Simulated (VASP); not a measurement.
# WC (P-6m2) in VASP: single point with PBE

Aim: the single point of WC with PBE.

Everything below comes from runs of VASP 6.6.1. Logs are shortened: lines on timing, memory, paths and dates and some standing lists are left out, and cuts for length are marked.

### 1 The cell of the first run

The structure is hexagonal, space group P-6m2 (No. 187). The conventional cell has a = 2.928 Å, b = 2.928 Å, c = 2.865 Å, α = 90.00°, β = 90.00°, γ = 120.00°. W (site symmetry -6m2) has 6 C at 2.22 Å and 8 W at 2.87 to 2.93 Å within 3.0 Å. C (site symmetry -6m2) has 6 W at 2.22 Å and 8 C at 2.87 to 2.93 Å within 3.0 Å.

### 2 Single point, PBE, non-collinear spin, typed start, spin-orbit coupling

INCAR reads:

```
PREC = Accurate
ENCUT = 520
EDIFF = 1E-7
ISMEAR = 0
SIGMA = 0.2094
LREAL = False
LASPH = True
NELM = 150
ALGO = Normal
ISIF = 2
LWAVE = False
LCHARG = False
MAGMOM = 0 0 1 0 0 0
LORBIT = 11
LSORBIT = True
GGA_COMPAT = False
LORBMOM = True
LMAXMIX = 4
GGA = PE
NBANDS = 30
```

KPOINTS reads:

```
Automatic mesh
0
Gamma
  11 11 10
```

POSCAR reads:

```
WC
1.0
    2.9279735000      0.0000000000      0.0000000000
   -1.4639867500      2.5357003900      0.0000000000
    0.0000000000      0.0000000000      2.8653961200
W C
1 1
Direct
    0.0000000000      0.0000000000      0.0000000000
    0.6666700000      0.3333300000      0.5000000000
```

Potentials or basis: VASP PAW PBE potentials, release 64 (W_sv, C).

Command:

```console
$ cat potpaw_PBE.64/W_sv/POTCAR potpaw_PBE.64/C/POTCAR > POTCAR
$ mpirun -np 1 vasp_ncl > vasp.out
```

OUTCAR:

```text
PREC = Accurate
   ENCUT = 520
   EDIFF = 1E-7
   ISMEAR = 0
   LREAL = False
   LASPH = True
   NELM = 150
   ISIF = 2
   LORBIT = 11
   LSORBIT = True
   GGA = PE

 ion  position               nearest neighbor table
   1  0.000  0.000  0.000-   2 2.22   2 2.22   2 2.22   2 2.22   2 2.22   2 2.22
   2  0.667  0.333  0.500-   1 2.22   1 2.22   1 2.22   1 2.22   1 2.22   1 2.22

  LATTYP: Found a hexagonal cell.
 ALAT       =     2.9279735000
 C/A-ratio  =     0.9786277506

  Lattice vectors:

 A1 = (   2.9279735000,   0.0000000000,   0.0000000000)
 A2 = (  -1.4639867500,   2.5357003900,   0.0000000000)
 A3 = (   0.0000000000,   0.0000000000,   2.8653961200)

Analysis of symmetry for initial positions (statically):
=====================================================================
 Subroutine PRICEL returns:
 Original cell was already a primitive cell.

 Routine SETGRP: Setting up the symmetry group for a
 hexagonal supercell.

 Subroutine GETGRP returns: Found  4 space group operations
 (whereof  4 operations were pure point group operations)
 out of a pool of 24 trial point group operations.

The static configuration has the point symmetry C_2v.

Analysis of symmetry for dynamics (positions and initial velocities):
=====================================================================
 Subroutine PRICEL returns:
 Original cell was already a primitive cell.

 Routine SETGRP: Setting up the symmetry group for a
 hexagonal supercell.

 Subroutine GETGRP returns: Found  4 space group operations
 (whereof  4 operations were pure point group operations)
 out of a pool of 24 trial point group operations.

The dynamic configuration has the point symmetry C_2v.

Analysis of structural, dynamic, and magnetic symmetry:
=====================================================================
 Subroutine PRICEL returns:
 Original cell was already a primitive cell.

 Routine SETGRP: Setting up the symmetry group for a
 hexagonal supercell.

 Subroutine GETGRP returns: Found  2 space group operations
 (whereof  2 operations were pure point group operations)
 out of a pool of 24 trial point group operations.

The overall configuration has the point symmetry C_1h.

 Subroutine INISYM returns: Found  2 space group operations
 (whereof  2 operations are pure point group operations),
 and found     1 'primitive' translations

----------------------------------------------------------------------------------------

                                     Primitive cell

  volume of cell :      21.2740

  direct lattice vectors                    reciprocal lattice vectors
     2.927973500  0.000000000  0.000000000     0.341533146  0.197184179  0.000000000
    -1.463986750  2.535700390  0.000000000     0.000000000  0.394368358  0.000000000
     0.000000000  0.000000000  2.865396120     0.000000000  0.000000000  0.348991887

  length of vectors
     2.927973500  2.927974329  2.865396120     0.394368470  0.394368358  0.348991887

  position of ions in fractional coordinates (direct lattice)
     0.000000000  0.000000000  0.000000000
     0.666670000  0.333330000  0.500000000

  ion indices of the primitive-cell ions
   primitive index   ion index
                 1           1
                 2           2

----------------------------------------------------------------------------------------

 KPOINTS: Automatic mesh

Automatic generation of k-mesh.
 Grid dimensions read from file:
 generate k-points for:   11   11   10

 Generating k-lattice:

  Cartesian coordinates                     Fractional coordinates (reciprocal lattice)
     0.031048468  0.017925834  0.000000000     0.090909091  0.000000000  0.000000000
     0.000000000  0.035851669  0.000000000     0.000000000  0.090909091  0.000000000
     0.000000000  0.000000000  0.034899189     0.000000000  0.000000000  0.100000000

  Length of vectors
     0.035851679  0.035851669  0.034899189
[... 95 lines left out ...]

 number of electron      18.0000000 magnetization       0.0000000      0.0000000     -0.0000144

 Free energy of the ion-electron system (eV)
  ---------------------------------------------------
  ext. energy  EPLUGINS =         0.00000000
  ---------------------------------------------------
  free energy    TOTEN  =       -23.20525770 eV

  energy without entropy =      -23.19897712  energy(sigma->0) =      -23.20211741

 E-fermi :  10.7768     XC(G=0): -13.6629

 val. band max:       10.7632451729   @ k =   0.0000   0.0000   0.1000
 cond. band min:      10.7822871426   @ k =   0.4545   0.4545   0.5000
 fundamental gap:      0.0190419697
 Fermi energy:        10.7767718520

 k-point     1 :       0.0000    0.0000    0.0000
  band No.  band energies     occupation
      1     -63.3451      1.00000
      2     -63.3451      1.00000
      3     -33.2599      1.00000
      4     -33.2599      1.00000
      5     -24.4682      1.00000
      6     -24.4682      1.00000
[... 781 lines left out ...]
     29      25.1015      0.00000
     30      25.1015      0.00000

 [... further k-points ...]

------------------------ aborting loop because EDIFF is reached ----------------------------------------

  FORCE on cell =-STRESS in cart. coord.  units (eV):
  Direction    XX          YY          ZZ          XY          YZ          ZX
  --------------------------------------------------------------------------------------
  -------------------------------------------------------------------------------------
  Total       -0.1547602     -0.1548633     -0.6681986     -0.0000680      0.0000000      0.0000000
  in kB      -11.6552113    -11.6629719    -50.3229865     -0.0051224      0.0000000      0.0000000
  external PRESSURE =     -24.5470566 kB  Pullay stress =       0.0000000 kB

 VOLUME and BASIS-vectors are now :
 -----------------------------------------------------------------------------
  energy-cutoff  :      520.00
  volume of cell :       21.27
      direct lattice vectors                 reciprocal lattice vectors
     2.927973500  0.000000000  0.000000000     0.341533146  0.197184179  0.000000000
    -1.463986750  2.535700390  0.000000000     0.000000000  0.394368358  0.000000000
     0.000000000  0.000000000  2.865396120     0.000000000  0.000000000  0.348991887

 POSITION                                       TOTAL-FORCE (eV/Angst)
 -----------------------------------------------------------------------------------
      0.00000      0.00000      0.00000         0.000211     -0.000124      0.000000
      1.46400      0.84523      1.43270        -0.000211      0.000124      0.000000
 -----------------------------------------------------------------------------------
    total drift:                                0.000000     -0.000000     -0.000000

  FREE ENERGIE OF THE ION-ELECTRON SYSTEM (eV)
  ---------------------------------------------------
  free  energy   TOTEN  =       -23.2052576960 eV

  energy  without entropy=      -23.1989771231  energy(sigma->0) =      -23.20211741

 orbital moment (x)

 # of ion     p       d       tot
 ----------------------------------------
  1         0.000   0.000   0.000
  2         0.000   0.000   0.000
 ----------------------------------------
            0.000   0.000   0.000

 orbital moment (y)

 # of ion     p       d       tot
 ----------------------------------------
  1         0.000   0.000   0.000
  2         0.000   0.000   0.000
 ----------------------------------------
            0.000   0.000   0.000

 orbital moment (z)

 # of ion     p       d       tot
 ----------------------------------------
  1        -0.000  -0.000  -0.000
  2         0.000   0.000   0.000
 ----------------------------------------
            0.000  -0.000  -0.000

 Spin-Orbit-Coupling matrix elements

 Ion:    1  E_soc:     -1.4909099
 l=   1
     0.0000000    -0.2179773    -0.2219533
    -0.2179773     0.0000000    -0.2179771
    -0.2219533    -0.2179771     0.0000000
 l=   2
     0.0000000    -0.0056152     0.0000000    -0.0056152    -0.0275435
    -0.0056152     0.0000000    -0.0163041    -0.0049350    -0.0056152
     0.0000000    -0.0163041     0.0000000    -0.0163040     0.0000000
    -0.0056152    -0.0049350    -0.0163040     0.0000000    -0.0056152
    -0.0275435    -0.0056152     0.0000000    -0.0056152     0.0000000
 l=   3
     0.0000000     0.0000000     0.0000000     0.0000000     0.0000000     0.0000000     0.0000000
     0.0000000     0.0000000     0.0000000     0.0000000     0.0000000     0.0000000     0.0000000
     0.0000000     0.0000000     0.0000000     0.0000000     0.0000000     0.0000000     0.0000000
     0.0000000     0.0000000     0.0000000     0.0000000     0.0000000     0.0000000     0.0000000
     0.0000000     0.0000000     0.0000000     0.0000000     0.0000000     0.0000000     0.0000000
     0.0000000     0.0000000     0.0000000     0.0000000     0.0000000     0.0000000     0.0000000
     0.0000000     0.0000000     0.0000000     0.0000000     0.0000000     0.0000000     0.0000000

 Ion:    2  E_soc:     -0.0002840
 l=   1
     0.0000000    -0.0000490    -0.0000439
    -0.0000490     0.0000000    -0.0000490
    -0.0000439    -0.0000490     0.0000000
 l=   2
     0.0000000     0.0000000     0.0000000     0.0000000     0.0000000
     0.0000000     0.0000000     0.0000000     0.0000000     0.0000000
     0.0000000     0.0000000     0.0000000     0.0000000     0.0000000
     0.0000000     0.0000000     0.0000000     0.0000000     0.0000000
     0.0000000     0.0000000     0.0000000     0.0000000     0.0000000
 l=   3
     0.0000000     0.0000000     0.0000000     0.0000000     0.0000000     0.0000000     0.0000000
     0.0000000     0.0000000     0.0000000     0.0000000     0.0000000     0.0000000     0.0000000
     0.0000000     0.0000000     0.0000000     0.0000000     0.0000000     0.0000000     0.0000000
     0.0000000     0.0000000     0.0000000     0.0000000     0.0000000     0.0000000     0.0000000
     0.0000000     0.0000000     0.0000000     0.0000000     0.0000000     0.0000000     0.0000000
     0.0000000     0.0000000     0.0000000     0.0000000     0.0000000     0.0000000     0.0000000
     0.0000000     0.0000000     0.0000000     0.0000000     0.0000000     0.0000000     0.0000000

 total charge

# of ion       s       p       d       tot
------------------------------------------
    1        2.342   6.410   3.372  12.123
    2        0.852   1.552   0.000   2.404
--------------------------------------------------
tot          3.194   7.962   3.372  14.527

 magnetization (x)

# of ion       s       p       d       tot
------------------------------------------
    1        0.000   0.000   0.000   0.000
    2        0.000   0.000   0.000   0.000
--------------------------------------------------
tot          0.000   0.000   0.000   0.000

 magnetization (y)

# of ion       s       p       d       tot
------------------------------------------
    1        0.000   0.000   0.000   0.000
    2        0.000   0.000   0.000   0.000
--------------------------------------------------
tot          0.000   0.000   0.000   0.000

 magnetization (z)

# of ion       s       p       d       tot
------------------------------------------
    1       -0.000   0.000   0.000   0.000
    2       -0.000  -0.000   0.000  -0.000
--------------------------------------------------
tot         -0.000  -0.000   0.000  -0.000
```

Wall time 5.2 min (1 thread of Intel Xeon 6975P-C (Granite Rapids), shared host); peak memory 0.71 GiB.

Results:

- Free energy: -23.2053 eV
- Pressure: -2.5 GPa
- Net moment: 0.00 μB per cell
- Valence electrons inside the program's atomic spheres: W 12.12; C 2.40

Stress tensor (GPa, compression positive):
```
-1.17  0.00  0.00
 0.00 -1.17  0.00
 0.00  0.00 -5.03
```

Moments on the atoms (μB; x, y, z):
```
W   0.00 0.00 0.00
C   0.00 0.00 0.00
```
